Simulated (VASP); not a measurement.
# Pd in VASP: relaxation of the atoms with RPBE

Aim: the relaxation of the atoms of Pd with RPBE.

Program: VASP 6.6.1. These are calculated values, not measurements. Logs are shortened: lines on timing, memory, paths and dates and some standing lists are left out, and cuts for length are marked.

**1. The cell of the first run**

The cell holds a slab with vacuum, 4 atoms: a = 2.814 Å, b = 2.814 Å, c = 23.893 Å, α = 90.00°, β = 90.00°, γ = 120.00°.

**2. Relaxation of the atoms, RPBE**

Input file INCAR:

```
SYSTEM = Pd
ALGO = Normal
DIPOL = 0.5 0.5 0.500
EDIFF = 1E-6
EDIFFG = -0.03
ENCUT = 520
GGA = RP
IBRION = 2
IDIPOL = 3
ISIF = 2
ISMEAR = 0
LASPH = .TRUE.
LCHARG = .FALSE.
LDIPOL = .TRUE.
LREAL = .FALSE.
LWAVE = .FALSE.
NELM = 80
NSW = 90
PREC = Accurate
SIGMA = 0.1
```

Input file KPOINTS:

```
k-points
0
G
  12 12 1
  0 0 0
```

Input file POSCAR:

```
Pd
1.0
    2.8139136283      0.0000000000      0.0000000000
   -1.4069568142      2.4369206862      0.0000000000
    0.0000000000      0.0000000000     23.8926525696
Pd
4
Selective dynamics
Direct
    0.6666666667      0.3333333333      0.3557579040  F F F
    0.3333333333      0.6666666667      0.4519193013  F F F
    0.0000000000      0.0000000000      0.5480806987  T T T
    0.6666666667      0.3333333333      0.6442420960  T T T
```

Potentials or basis: VASP PAW PBE potentials, release 64 (Pd).

On the command line:

```
$ cat potpaw_PBE.64/Pd/POTCAR > POTCAR
$ mpirun -np 1 vasp_std > vasp.out
```

OUTCAR:

```text
SYSTEM = Pd
   EDIFF = 1E-6
   EDIFFG = -0.03
   ENCUT = 520
   GGA = RP
   IBRION = 2
   ISIF = 2
   ISMEAR = 0
   LASPH = .TRUE.
   LREAL = .FALSE.
   NELM = 80
   NSW = 90
   PREC = Accurate

 ion  position               nearest neighbor table
   1  0.667  0.333  0.356-   2 2.81   2 2.81   2 2.81
   2  0.333  0.667  0.452-   1 2.81   1 2.81   1 2.81   3 2.81   3 2.81   3 2.81
   3  0.000  0.000  0.548-   4 2.81   4 2.81   4 2.81   2 2.81   2 2.81   2 2.81
   4  0.667  0.333  0.644-   3 2.81   3 2.81   3 2.81

  LATTYP: Found a hexagonal cell.
 ALAT       =     2.8139136283
 C/A-ratio  =     8.4908976343

  Lattice vectors:

 A1 = (   2.8139136283,   0.0000000000,   0.0000000000)
 A2 = (  -1.4069568142,   2.4369206862,   0.0000000000)
 A3 = (   0.0000000000,   0.0000000000,  23.8926525696)

Analysis of symmetry for initial positions (statically):
=====================================================================
 Subroutine PRICEL returns:
 Original cell was already a primitive cell.

 Routine SETGRP: Setting up the symmetry group for a
 hexagonal supercell.

 Subroutine GETGRP returns: Found 12 space group operations
 (whereof  6 operations were pure point group operations)
 out of a pool of 24 trial point group operations.

The static configuration has the point symmetry C_3v.
 The point group associated with its full space group is D_3d.

Analysis of symmetry for dynamics (positions and initial velocities):
=====================================================================
 Subroutine PRICEL returns:
 Original cell was already a primitive cell.

 Routine SETGRP: Setting up the symmetry group for a
 hexagonal supercell.

 Subroutine GETGRP returns: Found 12 space group operations
 (whereof  6 operations were pure point group operations)
 out of a pool of 24 trial point group operations.

The dynamic configuration has the point symmetry C_3v.
 The point group associated with its full space group is D_3d.

Analysis of constrained symmetry for selective dynamics:
=====================================================================
 Subroutine PRICEL returns:
 Original cell was already a primitive cell.

 Routine SETGRP: Setting up the symmetry group for a
 hexagonal supercell.

 Subroutine GETGRP returns: Found  6 space group operations
 (whereof  6 operations were pure point group operations)
 out of a pool of 24 trial point group operations.

The constrained configuration has the point symmetry C_3v.

 Subroutine INISYM returns: Found  6 space group operations
 (whereof  6 operations are pure point group operations),
 and found     1 'primitive' translations

----------------------------------------------------------------------------------------

                                     Primitive cell

  volume of cell :     163.8387

  direct lattice vectors                    reciprocal lattice vectors
     2.813913628  0.000000000  0.000000000     0.355376935  0.205176969  0.000000000
    -1.406956814  2.436920686  0.000000000     0.000000000  0.410353938  0.000000000
     0.000000000  0.000000000 23.892652570     0.000000000  0.000000000  0.041853871

  length of vectors
     2.813913628  2.813913628 23.892652570     0.410353938  0.410353938  0.041853871

  position of ions in fractional coordinates (direct lattice)
     0.666666667  0.333333333  0.355757904
     0.333333333  0.666666667  0.451919301
     0.000000000  0.000000000  0.548080699
     0.666666667  0.333333333  0.644242096

  ion indices of the primitive-cell ions
   primitive index   ion index
                 1           1
                 2           2
                 3           3
                 4           4

----------------------------------------------------------------------------------------

 KPOINTS: k-points

Automatic generation of k-mesh.
 Grid dimensions read from file:
 generate k-points for:   12   12    1

 Generating k-lattice:

  Cartesian coordinates                     Fractional coordinates (reciprocal lattice)
     0.029614745  0.017098081  0.000000000     0.083333333 -0.000000000  0.000000000
     0.000000000  0.034196161  0.000000000     0.000000000  0.083333333  0.000000000
     0.000000000  0.000000000  0.041853871     0.000000000  0.000000000  1.000000000

  Length of vectors
     0.034196161  0.034196161  0.041853871

  Shift w.r.t. Gamma in fractional coordinates (k-lattice)
     0.000000000  0.000000000  0.000000000

 Subroutine IBZKPT returns following result:
 ===========================================

 Found     19 irreducible k-points:

 Following reciprocal coordinates:
            Coordinates               Weight
  0.000000  0.000000  0.000000      1.000000
  0.083333  0.000000  0.000000      6.000000
  0.166667  0.000000  0.000000      6.000000
  0.250000  0.000000  0.000000      6.000000
  0.333333 -0.000000  0.000000      6.000000
  0.416667 -0.000000  0.000000      6.000000
[... 11 lines left out ...]
  0.333333  0.250000  0.000000     12.000000
  0.333333  0.333333  0.000000      2.000000
   k-points           NKPTS =     19   k-points in BZ     NKDIM =     19   number of bands    NBANDS=     24
   number of dos      NEDOS =    301   number of ions     NIONS =      4
   total plane-waves  NPLWV = 103680
   dimension x,y,z NGX =    24 NGY =   24 NGZ =  180
   dimension x,y,z NGXF=    48 NGYF=   48 NGZF=  360
   ions per type =               4
   NGX,Y,Z   is equivalent  to a cutoff of  14.18, 14.18, 12.52 a.u.
   NGXF,Y,Z  is equivalent  to a cutoff of  28.36, 28.36, 25.05 a.u.
 SYSTEM =  Pd
   PREC   = accura    normal or accurate (medium, high low for compatibility)
   ISTART =      0    job   : 0-new  1-cont  2-samecut
   ICHARG =      2    charge: 1-file 2-atom 10-const
   ISPIN  =      1    spin polarized calculation?
   LNONCOLLINEAR =      F non collinear calculations
   LSORBIT =      F    spin-orbit coupling
   LASPH  =      T    aspherical Exc in radial PAW
   ENCUT  =  520.0 eV  38.22 Ry    6.18 a.u.   5.23  5.23 44.42*2*pi/ulx,y,z
   NELM   =     80;   NELMIN=  2; NELMDL= -5     # of ELM steps
   EDIFF  = 0.1E-05   stopping-criterion for ELM
   LREAL  =      F    real-space projection
   EDIFFG = -.3E-01   stopping-criterion for IOM
   NSW    =     90    number of steps for IOM
   IBRION =      2    ionic relax: 0-MD 1-quasi-New 2-CG
   NFREE  =      1    steps in history (QN), initial steepest desc. (CG)
   ISIF   =      2    stress and relaxation
   ISYM   =      2    0-nonsym 1-usesym 2-fastsym
   POTIM  = 0.5000    time-step for ionic-motion
   TEBEG  =    0.0;   TEEND  =   0.0 temperature during run
   PSTRESS=    0.0 pullay stress
   NELECT =      40.0000    total number of electrons
   NUPDOWN=      -1.0000    fix difference up-down
   EMIN   =  10.00;   EMAX   =-10.00  energy-range for DOS
   EFERMI =   0.00;   METHOD = LEGACY
   ISMEAR =     0;   SIGMA  =   0.10  broadening in eV -4-tet -1-fermi 0-gaus
   EFERMI_NEDOS =   21; number of points for ismear=-14 and -15
   IALGO  =     38    algorithm
   IMIX   =      4    mixing-type and parameters
     AMIX     =   0.40;   BMIX     =  1.00
     AMIX_MAG =   1.60;   BMIX_MAG =  1.00
  volume/ion in A,a.u.               =      40.96       276.41
  Fermi-wavevector in a.u.,A,eV,Ry     =   1.023189  1.933547 14.244161  1.046916
  Thomas-Fermi vector in A             =   2.156909
   LORBIT       =      0    0 simple, 1 ext, 2 COOP (PROOUT), +10 PAW based schemes
   GGA     = RP    functional components
   LHFCALC =     F    Hartree Fock is set to
   AEXX    =    0.0000 exact exchange contribution
   IVDW    =     0    specifies the selected vdW correction
   LEPSILON=     F    determine dielectric tensor
   LRPA    =     F    only Hartree local field effects (RPA)
 conjugate gradient relaxation of ions
 non-spin polarized calculation
 Gauss-broadening in eV      SIGMA  =   0.10
  energy-cutoff  :      520.00
  volume of cell :      163.84
 maximum number of plane-waves:      4453
 NGX is ok and might be reduce to    24

--------------------------------------- Ionic step        1  -------------------------------------------

 number of electron      40.0000001 magnetization

 Free energy of the ion-electron system (eV)
  ---------------------------------------------------
  ext. energy  EPLUGINS =         0.00000000
  ---------------------------------------------------
  free energy    TOTEN  =       -17.57144349 eV

  energy without entropy =      -17.51095071  energy(sigma->0) =      -17.54119710

------------------------ aborting loop because EDIFF is reached ----------------------------------------

  FORCE on cell =-STRESS in cart. coord.  units (eV):
  Direction    XX          YY          ZZ          XY          YZ          ZX
  --------------------------------------------------------------------------------------
  -------------------------------------------------------------------------------------
  Total       -1.8635606     -1.8635606     -0.1755515      0.0000000      0.0000000     -0.0000000
  in kB      -18.2237423    -18.2237423     -1.7167169      0.0000000      0.0000000     -0.0000000
  external PRESSURE =     -12.7214005 kB  Pullay stress =       0.0000000 kB
[... 133 lines left out ...]
  FREE ENERGIE OF THE ION-ELECTRON SYSTEM (eV)
  ---------------------------------------------------
  free  energy   TOTEN  =       -17.5719784958 eV

  energy  without entropy=      -17.5114091254  energy(sigma->0) =      -17.54169381

 dipolmoment           0.000000      0.000000      0.000099 electrons x Angstroem

--------------------------------------- Ionic step        5  -------------------------------------------

 number of electron      39.9999999 magnetization

 dipolmoment           0.000000      0.000000     -0.000004 electrons x Angstroem

 Free energy of the ion-electron system (eV)
  ---------------------------------------------------
  ext. energy  EPLUGINS =         0.00000000
  ---------------------------------------------------
  free energy    TOTEN  =       -17.57217021 eV

  energy without entropy =      -17.51157228  energy(sigma->0) =      -17.54187124

 E-fermi :   0.2648     XC(G=0):  -5.5582

 val. band max:        0.2580050567   @ k =   0.2500   0.0000   0.0000
 cond. band min:       0.2749099431   @ k =   0.4167  -0.0000   0.0000
 fundamental gap:      0.0169048865
 Fermi energy:         0.2647789496

 k-point     1 :       0.0000    0.0000    0.0000
  band No.  band energies     occupation
      1      -5.8511      2.00000
      2      -4.8164      2.00000
      3      -4.3060      2.00000
      4      -4.1571      2.00000
      5      -2.2532      2.00000
      6      -2.1951      2.00000
[... 502 lines left out ...]
     23       6.5012      0.00000
     24       7.2134      0.00000

------------------------ aborting loop because EDIFF is reached ----------------------------------------

 vacuum level on the upper side and lower side of the slab       (xc-potential included)        -0.018        -0.025

  FORCE on cell =-STRESS in cart. coord.  units (eV):
  Direction    XX          YY          ZZ          XY          YZ          ZX
  --------------------------------------------------------------------------------------
  -------------------------------------------------------------------------------------
  Total       -1.8177852     -1.8177852     -0.1158090      0.0000000     -0.0000000     -0.0000000
  in kB      -17.7761058    -17.7761058     -1.1324950      0.0000000     -0.0000000     -0.0000000
  external PRESSURE =     -12.2282355 kB  Pullay stress =       0.0000000 kB

 VOLUME and BASIS-vectors are now :
 -----------------------------------------------------------------------------
  energy-cutoff  :      520.00
  volume of cell :      163.84
      direct lattice vectors                 reciprocal lattice vectors
     2.813913628  0.000000000  0.000000000     0.355376935  0.205176969  0.000000000
    -1.406956814  2.436920686  0.000000000     0.000000000  0.410353938  0.000000000
     0.000000000  0.000000000 23.892652570     0.000000000  0.000000000  0.041853871
[... 10 lines left out ...]
  FREE ENERGIE OF THE ION-ELECTRON SYSTEM (eV)
  ---------------------------------------------------
  free  energy   TOTEN  =       -17.5721702064 eV

  energy  without entropy=      -17.5115722811  energy(sigma->0) =      -17.54187124

 reached required accuracy - stopping structural energy minimisation

 vacuum level on the upper side and lower side of the slab         5.323         5.316
```

It took 5.5 min on 1 thread of Intel Xeon 8481C, shared host; peak memory 0.34 GiB.

Results:

- Free energy: -17.5722 eV
- Energy gained by relaxing: 0.2 meV/atom
- Ionic steps: 5
- Band gap on the k mesh: zero (bands 20 and 21 overlap by 0.80 eV)

The path:
| step | energy change (eV) | largest force on free atoms (eV/Å) | pressure (GPa) |
| --- | --- | --- | --- |
| 1 | 0.0000 | 0.0891 | -1.27 |
| 2 | -0.0003 | 0.0529 | -1.27 |
| 3 | -0.0005 | 0.0372 | -1.28 |
| 4 | -0.0005 | 0.0339 | -1.26 |
| 5 | -0.0007 | 0.0216 | -1.22 |

Final structure:
```cif
data_structure
_symmetry_space_group_name_H-M 'P 1'
_symmetry_Int_Tables_number 1
_cell_length_a 2.8139
_cell_length_b 2.8139
_cell_length_c 23.8927
_cell_angle_alpha 90.000
_cell_angle_beta 90.000
_cell_angle_gamma 120.000
_cell_volume 163.84
loop_
_atom_site_label
_atom_site_type_symbol
_atom_site_fract_x
_atom_site_fract_y
_atom_site_fract_z
_atom_site_occupancy
Pd1 Pd 0.66667 0.33333 0.35576 1
Pd2 Pd 0.33333 0.66667 0.45192 1
Pd3 Pd 0.00000 0.00000 0.54746 1
Pd4 Pd 0.66667 0.33333 0.64392 1
```

Caveat: the PAW data sets were made with another functional, which shifts forces and pressure a little.
